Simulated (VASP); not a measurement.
# Hg (P6/mmm) in VASP: settings compared

The runs below take Hg through single point, with PBE+D3(BJ), PBE.

Everything below comes from runs of VASP 6.6.1. Logs are shortened: lines on timing, memory, paths and dates and some standing lists are left out, and cuts for length are marked.

## Step 1: The cell of the first run

The structure is hexagonal, space group P6/mmm (No. 191). The conventional cell has a = 4.540 Å, b = 4.540 Å, c = 3.870 Å, α = 90.00°, β = 90.00°, γ = 120.00°. Within 3.5 Å of Hg (site symmetry -6m2) lie 9 Hg at 2.62 to 3.26 Å. Within 4.3 Å of Hg (site symmetry 6/mmm) lie 14 Hg at 3.26 to 3.87 Å.

## Step 2: Single point, PBE+D3(BJ)

The input, INCAR:

```
SYSTEM = Hg
PREC = Accurate
ENCUT = 500
EDIFF = 1E-6
ISMEAR = 1
SIGMA = 0.069
LREAL = .False.
LASPH = .True.
NELM = 120
ALGO = Normal
ISIF = 2
LWAVE = .False.
LCHARG = .True.
GGA = PE
IVDW = 12
LELF = .True.
LVHAR = .True.
NBANDS = 25
GGA_COMPAT = .False.
```

The input, KPOINTS:

```
regular mesh
0
Gamma
  6 6 6
  0 0 0
```

The input, POSCAR:

```
Hg
1.0
    4.5400020208      0.0000000000      0.0000000000
   -2.2700010104      3.9317570832      0.0000000000
    0.0000000000      0.0000000000      3.8700000000
Hg
3
Direct
    0.3333333333      0.6666666667      0.5000000000
    0.0000000000      0.0000000000      0.0000000000
    0.6666666667      0.3333333333      0.5000000000
```

Potentials or basis: VASP PAW PBE potentials, release 64 (Hg).

On the command line:

```console
$ cat potpaw_PBE.64/Hg/POTCAR > POTCAR
$ mpirun -np 1 vasp_std > vasp.out
```

OUTCAR:

```text
SYSTEM = Hg
   PREC = Accurate
   ENCUT = 500
   EDIFF = 1E-6
   ISMEAR = 1
   LREAL = .False.
   LASPH = .True.
   NELM = 120
   ISIF = 2
   GGA = PE
   IVDW = 12
 IVDW          = 12

 ion  position               nearest neighbor table
   1  0.333  0.667  0.500-   3 2.62   3 2.62   3 2.62   2 3.26   2 3.26   2 3.26   2 3.26   2 3.26
                             2 3.26
   2  0.000  0.000  0.000-   1 3.26   3 3.26   1 3.26   3 3.26   1 3.26   1 3.26   3 3.26   3 3.26
                             3 3.26   3 3.26   1 3.26   1 3.26
   3  0.667  0.333  0.500-   1 2.62   1 2.62   1 2.62   2 3.26   2 3.26   2 3.26   2 3.26   2 3.26
                             2 3.26

  LATTYP: Found a hexagonal cell.
 ALAT       =     4.5400020208
 C/A-ratio  =     0.8524225281

  Lattice vectors:

 A1 = (   4.5400020208,   0.0000000000,   0.0000000000)
 A2 = (  -2.2700010104,   3.9317570832,   0.0000000000)
 A3 = (   0.0000000000,   0.0000000000,   3.8700000000)

Analysis of symmetry for initial positions (statically):
=====================================================================
 Subroutine PRICEL returns:
 Original cell was already a primitive cell.

 Routine SETGRP: Setting up the symmetry group for a
 hexagonal supercell.

 Subroutine GETGRP returns: Found 24 space group operations
 (whereof 24 operations were pure point group operations)
 out of a pool of 24 trial point group operations.

The static configuration has the point symmetry D_6h.

Analysis of symmetry for dynamics (positions and initial velocities):
=====================================================================
 Subroutine PRICEL returns:
 Original cell was already a primitive cell.

 Routine SETGRP: Setting up the symmetry group for a
 hexagonal supercell.

 Subroutine GETGRP returns: Found 24 space group operations
 (whereof 24 operations were pure point group operations)
 out of a pool of 24 trial point group operations.

The dynamic configuration has the point symmetry D_6h.

 Subroutine INISYM returns: Found 24 space group operations
 (whereof 24 operations are pure point group operations),
 and found     1 'primitive' translations

----------------------------------------------------------------------------------------

                                     Primitive cell

  volume of cell :      69.0802

  direct lattice vectors                    reciprocal lattice vectors
     4.540002021  0.000000000  0.000000000     0.220264219  0.127169606  0.000000000
    -2.270001010  3.931757083  0.000000000     0.000000000  0.254339212  0.000000000
     0.000000000  0.000000000  3.870000000     0.000000000  0.000000000  0.258397933

  length of vectors
     4.540002021  4.540002021  3.870000000     0.254339212  0.254339212  0.258397933

  position of ions in fractional coordinates (direct lattice)
     0.333333333  0.666666667  0.500000000
     0.000000000  0.000000000  0.000000000
     0.666666667  0.333333333  0.500000000

  ion indices of the primitive-cell ions
   primitive index   ion index
                 1           1
                 2           2
                 3           3

----------------------------------------------------------------------------------------

 KPOINTS: regular mesh

Automatic generation of k-mesh.
 Grid dimensions read from file:
 generate k-points for:    6    6    6

 Generating k-lattice:

  Cartesian coordinates                     Fractional coordinates (reciprocal lattice)
     0.036710703  0.021194934  0.000000000     0.166666667  0.000000000  0.000000000
     0.000000000  0.042389869  0.000000000     0.000000000  0.166666667  0.000000000
     0.000000000  0.000000000  0.043066322     0.000000000  0.000000000  0.166666667

  Length of vectors
     0.042389869  0.042389869  0.043066322

  Shift w.r.t. Gamma in fractional coordinates (k-lattice)
     0.000000000  0.000000000  0.000000000

 Subroutine IBZKPT returns following result:
 ===========================================

 Found     28 irreducible k-points:

 Following reciprocal coordinates:
            Coordinates               Weight
  0.000000  0.000000  0.000000      1.000000
  0.166667  0.000000  0.000000      6.000000
  0.333333 -0.000000  0.000000      6.000000
  0.500000  0.000000  0.000000      3.000000
  0.166667  0.166667  0.000000      6.000000
  0.333333  0.166667  0.000000     12.000000
[... 16 lines left out ...]
  0.166667  0.000000  0.500000      6.000000
  0.333333 -0.000000  0.500000      6.000000
 [... further k-points ...]
   k-points           NKPTS =     28   k-points in BZ     NKDIM =     28   number of bands    NBANDS=     25
   number of dos      NEDOS =    301   number of ions     NIONS =      3
   total plane-waves  NPLWV =  36288
   dimension x,y,z NGX =    36 NGY =   36 NGZ =   28
   dimension x,y,z NGXF=    72 NGYF=   72 NGZF=   56
   ions per type =               3
   NGX,Y,Z   is equivalent  to a cutoff of  13.18, 13.18, 12.03 a.u.
   NGXF,Y,Z  is equivalent  to a cutoff of  26.36, 26.36, 24.06 a.u.
 SYSTEM =  Hg
   PREC   = accura    normal or accurate (medium, high low for compatibility)
   ISTART =      0    job   : 0-new  1-cont  2-samecut
   ICHARG =      2    charge: 1-file 2-atom 10-const
   ISPIN  =      1    spin polarized calculation?
   LNONCOLLINEAR =      F non collinear calculations
   LSORBIT =      F    spin-orbit coupling
   LASPH  =      T    aspherical Exc in radial PAW
   ENCUT  =  500.0 eV  36.75 Ry    6.06 a.u.   8.28  8.28  7.06*2*pi/ulx,y,z
   NELM   =    120;   NELMIN=  2; NELMDL= -5     # of ELM steps
   EDIFF  = 0.1E-05   stopping-criterion for ELM
   LREAL  =      F    real-space projection
   EDIFFG = 0.1E-04   stopping-criterion for IOM
   NSW    =      0    number of steps for IOM
   IBRION =     -1    ionic relax: 0-MD 1-quasi-New 2-CG
   NFREE  =      0    steps in history (QN), initial steepest desc. (CG)
   ISIF   =      2    stress and relaxation
   ISYM   =      2    0-nonsym 1-usesym 2-fastsym
   POTIM  = 0.5000    time-step for ionic-motion
   TEBEG  =    0.0;   TEEND  =   0.0 temperature during run
   PSTRESS=    0.0 pullay stress
   NELECT =      36.0000    total number of electrons
   NUPDOWN=      -1.0000    fix difference up-down
   EMIN   =  10.00;   EMAX   =-10.00  energy-range for DOS
   EFERMI =   0.00;   METHOD = LEGACY
   ISMEAR =     1;   SIGMA  =   0.07  broadening in eV -4-tet -1-fermi 0-gaus
   EFERMI_NEDOS =   21; number of points for ismear=-14 and -15
   IALGO  =     38    algorithm
   IMIX   =      4    mixing-type and parameters
     AMIX     =   0.40;   BMIX     =  1.00
     AMIX_MAG =   1.60;   BMIX_MAG =  1.00
  volume/ion in A,a.u.               =      23.03       155.39
  Fermi-wavevector in a.u.,A,eV,Ry     =   1.317421  2.489564 23.614230  1.735597
  Thomas-Fermi vector in A             =   2.447463
   LORBIT       =      0    0 simple, 1 ext, 2 COOP (PROOUT), +10 PAW based schemes
   GGA     = PE    functional components
   LHFCALC =     F    Hartree Fock is set to
   AEXX    =    0.0000 exact exchange contribution
   IVDW    =    12    specifies the selected vdW correction
   LEPSILON=     F    determine dielectric tensor
   LRPA    =     F    only Hartree local field effects (RPA)
 non-spin polarized calculation
 Methfessel and Paxton  Order N= 1 SIGMA  =   0.07
  energy-cutoff  :      500.00
  volume of cell :       69.08
 maximum number of plane-waves:      1778
 NGX is ok and might be reduce to    36

 number of electron      36.0000004 magnetization

 Free energy of the ion-electron system (eV)
  ---------------------------------------------------
  ext. energy  EPLUGINS =         0.00000000
  ---------------------------------------------------
  free energy    TOTEN  =         0.53429499 eV

  energy without entropy =        0.53478538  energy(sigma->0) =        0.53445845

 E-fermi :   3.1601     XC(G=0): -10.9237

 val. band max:        3.1558120538   @ k =   0.1667   0.1667   0.3333
 cond. band min:       3.1890992873   @ k =   0.3333  -0.0000   0.0000
 fundamental gap:      0.0332872335
 Fermi energy:         3.1600655482

 k-point     1 :       0.0000    0.0000    0.0000
  band No.  band energies     occupation
      1      -6.8304      2.00000
      2      -5.1097      2.00000
      3      -4.8554      2.00000
      4      -4.8554      2.00000
      5      -4.6493      2.00000
      6      -4.6493      2.00000
[... 17 lines left out ...]
     24      11.1779      0.00000
     25      15.5738      0.00000

 k-point     2 :       0.1667    0.0000    0.0000
  band No.  band energies     occupation
      1      -6.5335      2.00000
      2      -5.2663      2.00000
      3      -5.1725      2.00000
      4      -4.9792      2.00000
      5      -4.8240      2.00000
      6      -4.7392      2.00000
[... 17 lines left out ...]
     24      11.7053      0.00000
     25      14.1242      0.00000

 k-point     3 :       0.3333   -0.0000    0.0000
  band No.  band energies     occupation
      1      -5.8709      2.00000
      2      -5.6969      2.00000
      3      -5.4613      2.00000
      4      -5.0368      2.00000
      5      -4.7034      2.00000
      6      -4.6519      2.00000
[... 17 lines left out ...]
     24      11.9476      0.00000
     25      12.3718      0.00000

 k-point     4 :       0.5000    0.0000    0.0000
  band No.  band energies     occupation
      1      -5.9755      2.00000
      2      -5.5600      2.00000
      3      -5.3539      2.00000
      4      -5.1175      2.00000
      5      -4.5237      2.00000
      6      -4.4489      2.00000
[... 17 lines left out ...]
     24      12.5794      0.00000
     25      12.7713      0.00000
[... 477 lines left out ...]
 k-point    22 :       0.0000    0.0000    0.5000
  band No.  band energies     occupation
      1      -6.1363      2.00000
      2      -5.1933      2.00000
      3      -5.1933      2.00000
      4      -4.9066      2.00000
      5      -4.9066      2.00000
      6      -4.8115      2.00000
[... 17 lines left out ...]
     24       8.8347      0.00000
     25       8.8680      0.00000

 k-point    23 :       0.1667    0.0000    0.5000
  band No.  band energies     occupation
      1      -6.0876      2.00000
      2      -5.2542      2.00000
      3      -5.2017      2.00000
      4      -5.1662      2.00000
      5      -5.1129      2.00000
      6      -4.3895      2.00000
[... 17 lines left out ...]
     24      10.1978      0.00000
     25      11.4721      0.00000

 k-point    24 :       0.3333   -0.0000    0.5000
  band No.  band energies     occupation
      1      -5.9525      2.00000
      2      -5.5148      2.00000
      3      -5.4242      2.00000
      4      -5.1074      2.00000
      5      -5.0633      2.00000
      6      -4.1721      2.00000
[... 17 lines left out ...]
     24      13.0858      0.00000
     25      14.2265      0.00000

 [... further k-points ...]

------------------------ aborting loop because EDIFF is reached ----------------------------------------

 Edisp (eV)   -1.37151

 E8    (eV) :    -0.6234

  FORCE on cell =-STRESS in cart. coord.  units (eV):
  Direction    XX          YY          ZZ          XY          YZ          ZX
  --------------------------------------------------------------------------------------
  -------------------------------------------------------------------------------------
  Total       6.47327     6.47327     0.77722     0.00000    -0.00000     0.00000
  in kB     150.13452   150.13452    18.02609     0.00000    -0.00000     0.00000
  external pressure =      106.10 kB  Pullay stress =        0.00 kB

 VOLUME and BASIS-vectors are now :
 -----------------------------------------------------------------------------
  energy-cutoff  :      500.00
  volume of cell :       69.08
      direct lattice vectors                 reciprocal lattice vectors
     4.540002021  0.000000000  0.000000000     0.220264219  0.127169606  0.000000000
    -2.270001010  3.931757083  0.000000000     0.000000000  0.254339212  0.000000000
     0.000000000  0.000000000  3.870000000     0.000000000  0.000000000  0.258397933

 POSITION                                       TOTAL-FORCE (eV/Angst)
 -----------------------------------------------------------------------------------
     -0.00000      2.62117      1.93500         0.000000     -0.000000     -0.000000
      0.00000      0.00000      0.00000         0.000000      0.000000      0.000000
      2.27000      1.31059      1.93500        -0.000000      0.000000      0.000000
 -----------------------------------------------------------------------------------
    total drift:                                0.000000     -0.000000     -0.000000

  FREE ENERGIE OF THE ION-ELECTRON SYSTEM (eV)
  ---------------------------------------------------
  free  energy   TOTEN  =        -0.8372179094 eV

  energy  without entropy=       -0.8367275120  energy(sigma->0) =       -0.83705444
```

Wall time 32 s (1 thread of Intel Xeon Platinum 8259CL at 2.50GHz (Skylake/Cascade Lake), shared host); peak memory 0.2 GiB.

Results:

| Item | Value |
| --- | --- |
| Free energy | -0.8372 eV |
| Pressure | 10.6 GPa |
| Band gap on the k mesh | zero (bands 18 and 19 overlap by 6.12 eV) |
| Dispersion energy per atom | -0.457 eV |

Levels at points of the mesh, in eV from the Fermi level:
| k point | band 16 | band 17 | band 18 | band 19 | band 20 | band 21 |
| --- | --- | --- | --- | --- | --- | --- |
| (0.00, 0.00, 0.00) | -5.96 | 0.44 | 1.99 | 2.69 | 3.61 | 3.61 |
| (0.50, 0.00, 0.00) | -5.74 | -5.00 | -0.63 | 0.34 | 6.13 | 6.18 |
| (0.00, 0.00, 0.50) | -6.07 | -5.17 | 4.26 | 4.26 | 4.27 | 4.88 |
| (0.50, 0.00, 0.50) | -3.94 | -3.11 | -2.29 | -1.20 | 2.34 | 3.50 |

Caveat: the stress differs along the axes, from 2 to 15 GPa; spin-orbit coupling is left out, which moves the levels of the heavy elements.

[end of part 1 of 2]

The gap in the log of VASP goes by the Fermi energy; the results here count the filled bands.